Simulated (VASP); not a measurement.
PtS2, a slab with vacuum:

```
CELL_PARAMETERS angstrom
3.53800 0.00000 0.00000
-1.76900 3.06400 0.00000
0.00000 0.00000 29.68496
ATOMIC_POSITIONS crystal
Pt 0.00000 0.00000 0.30318
S 0.33333 0.66667 0.34494
S 0.66667 0.33333 0.26142
```

Base run:

- Program: VASP 6.6.1
- Functional: PBE
- Potentials or basis: VASP PAW PBE potentials, release 64 (Pt, S)
- Cutoff: 520 eV
- k mesh: 12 × 12 × 1
- Occupations: fermi-dirac, width 0.02 eV
- Spin: no spin polarisation

Its results: band gap on the k mesh 1.83 eV, indirect (least direct gap 1.98 eV); largest force 0.084 eV/Å.

Problem. The run is repeated on the same cell with these changes: functional from PBE to r2SCAN; occupations from fermi-dirac, width 0.02 eV to gaussian, width 0.01 eV. What comes out?

Solution. Band gap on the k mesh 2.05 eV, indirect (least direct gap 2.21 eV); largest force 0.006 eV/Å.

Caveats: spin-orbit coupling is left out, which moves the levels of the heavy elements; the PAW data sets were made with another functional, which shifts forces and pressure a little (some runs).

A k mesh can miss the band edges.

Wall times with 3 atoms in the input: PBE single point, 2.2 min; r2SCAN single point, 7.4 min. They ran on one MPI rank of Intel Xeon 6975P-C (Granite Rapids). Launch command: `mpirun -np 1 vasp_std > vasp.out`. The times give a sense of scale, and aren't a controlled comparison. The hosts were shared with other jobs, which can slow a run.
